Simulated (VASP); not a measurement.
Wanted: the native input for a VASP 6.6.1 run.

```
Task                   : relaxation of cell and atoms
Functional             : PBE
Potentials or basis    : VASP PAW PBE potentials, release 64 (Li_sv, As)
Cutoff                 : 750 eV
k mesh                 : 6 × 6 × 6
Occupations            : gaussian, width 0.1 eV
Spin                   : no spin polarisation
Dipole correction      : no
Further INCAR settings : ALGO = Normal; EDIFF = 1e-07; IBRION = 2; EDIFFG = -0.04; NSW = 90; ISIF = 3
```

The structure of Li2As lies in POSCAR:

```
Li2As
1.0
    0.0000000000      2.8038870238      2.8038870238
    2.8038870238      0.0000000000      2.8038870238
    2.8038870238      2.8038870238      0.0000000000
Li As
2 1
Direct
    0.2500000000      0.2500000000      0.2500000000
    0.7500000000      0.7500000000      0.7500000000
    0.0000000000      0.0000000000      0.0000000000
```

The input as run:

INCAR

```
SYSTEM = Li2As
PREC     = Accurate       ! precision mode
ENCUT    = 750            ! plane-wave cutoff, eV
EDIFF    = 1E-7           ! SCF threshold, eV
ISMEAR   = 0              ! smearing method
SIGMA    = 0.1            ! smearing width, eV
LREAL    = .FALSE.        ! projectors in reciprocal space
LASPH    = .TRUE.         ! aspherical terms in the spheres
NELM     = 120            ! most SCF steps
ALGO     = Normal         ! electronic algorithm
ISIF     = 3              ! what is computed and relaxed
LWAVE    = .FALSE.        ! write WAVECAR
LCHARG   = .FALSE.        ! write CHGCAR
GGA      = PE             ! functional
IBRION   = 2              ! ionic algorithm
NSW      = 90             ! ionic steps
EDIFFG   = -0.04          ! ionic threshold
GGA_COMPAT= .FALSE.      
NELMIN   = 4
```

KPOINTS

```
Automatic mesh
0
G
  6 6 6
  0 0 0
```

Potentials or basis: VASP PAW PBE potentials, release 64 (Li_sv, As).

Command:

```console
$ cat potpaw_PBE.64/Li_sv/POTCAR potpaw_PBE.64/As/POTCAR > POTCAR
$ mpirun -np 1 vasp_std > vasp.out
```

It gave:

| Item | Value |
| --- | --- |
| Relaxed volume | 18.55 Å³/atom |
| Relaxed cell | a = 4.285 Å, b = 4.285 Å, c = 4.285 Å, α = 60.00°, β = 60.00°, γ = 60.00° |
| Space group after relaxing (to 0.1 Å) | Fm-3m (No. 225) |
| Energy gained by relaxing | 103.5 meV/atom |
| Ionic steps | 4 |
| Pressure after relaxing | -0.2 GPa |
| Band gap on the k mesh | zero (an odd number of electrons rules out a gap without spin polarisation) |

Caveat: the volume moved by over 15 % at a fixed basis, so the end points are rough.

Run time: 33 s on 1 thread of Intel Xeon 8481C (shared host), peak memory 0.22 GiB.
